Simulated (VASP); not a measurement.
# V: single point with PBE

V:

```
V
1.0
     2.49343    0.00000    0.00000
    -1.24671    2.15937    0.00000
     0.00000    0.00000    4.48211
V
2
Cartesian
  0.0000 1.4396 1.1205
  1.2467 0.7198 3.3616
```

This isn't the form of V at room conditions, which is bcc.

```
Program                : VASP 6.6.1
Task                   : single point
Functional             : PBE
Potentials or basis    : VASP PAW PBE potentials, release 64 (V_sv)
Cutoff                 : 500 eV
k mesh                 : 17 × 17 × 9
Occupations            : fermi-dirac, width 0.08 eV
Spin                   : no spin polarisation
Dipole correction      : no
Further INCAR settings : ALGO = Normal; EDIFF = 1e-06; NBANDS = 20
```

The pressure is 31.2 GPa and the band gap on the k mesh is zero (bands 13 and 14 overlap by 2.23 eV).

Stress tensor (GPa, compression positive):
```
31.27  0.00  0.00
 0.00 31.27  0.00
 0.00  0.00 31.16
```

Levels at points of the mesh, in eV from the Fermi level:
| k point | band 9 | band 10 | band 11 | band 12 | band 13 | band 14 | band 15 | band 16 | band 17 | band 18 |
| --- | --- | --- | --- | --- | --- | --- | --- | --- | --- | --- |
| (0.00, 0.00, 0.00) | -7.17 | -3.79 | -0.69 | 0.13 | 0.31 | 0.31 | 0.71 | 0.71 | 2.08 | 2.08 |

Run time: 110 s on 1 thread of Intel(R) Xeon(R) Processor (Emerald Rapids), on a shared host, peak memory 0.18 GiB.

Caveat: the cell stands under pressure.
